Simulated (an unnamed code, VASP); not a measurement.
## Two plane-wave programs on Sn2Sb3

```xyz
10
Lattice="3.7144 2.1445 7.2455 -3.7144 2.1445 7.2455 0.0000 -4.2890 7.2455" Properties=species:S:1:pos:R:3 pbc="T T T"
Sn    0.0000    0.0000    7.9109
Sn    0.0000    0.0000    2.9573
Sn    0.0000    0.0000   13.8256
Sn    0.0000    0.0000   18.7792
Sb   -1.8540    2.1445   12.6796
Sb   -0.9302   -2.6779   12.6796
Sb    2.7842    0.5334   12.6796
Sb    1.8540   -2.1445    9.0569
Sb    0.9302    2.6779    9.0569
Sb   -2.7842   -0.5334    9.0569
```

Alike in both runs: task relaxation of cell and atoms; functional PBE; k mesh 6 × 6 × 6; occupations gaussian, width 0.1 eV; no spin polarisation.

```csv
,VASP,unnamed code
version,VASP 6.6.1,unnamed code
potentials or method,"VASP PAW PBE potentials, release 64 (Sn_d, Sb)","scalar-relativistic, plane waves, PAW"
plane-wave cutoff (eV),500,420
valence electrons in the cell,86,146
```

```csv
,VASP,unnamed code,unnamed code less VASP
"gap on the k mesh at the Fermi level, each at its own relaxed structure (eV)",none,none,-
relaxed volume (Å³/atom),34.99,34.98,-0.011
relaxed length of the cell vector where the two differ most in proportion (Å),8.520,8.556,+0.0363
```

A gap of «none» marks a metal or a gap that the smearing closes. VASP's potentials hold 86 valence electrons a cell and the unnamed code's 146, so a difference there can come from the potentials and not from the codes.

Spin-orbit coupling is off throughout.

Run times:

- unnamed code: 236 s of wall time on 1 thread of an Intel Xeon 6975P-C (Granite Rapids), started by `dft run input.yaml --threads 1 --pin off --max-ram 2560MiB --backend cpu --events-out ev --progress --plain --runs-dir out`.

Each time is that of a single run on a host shared with other jobs, which can slow it. The unnamed code's time covers its whole relaxation, of 7 steps. The unnamed code was a development build.
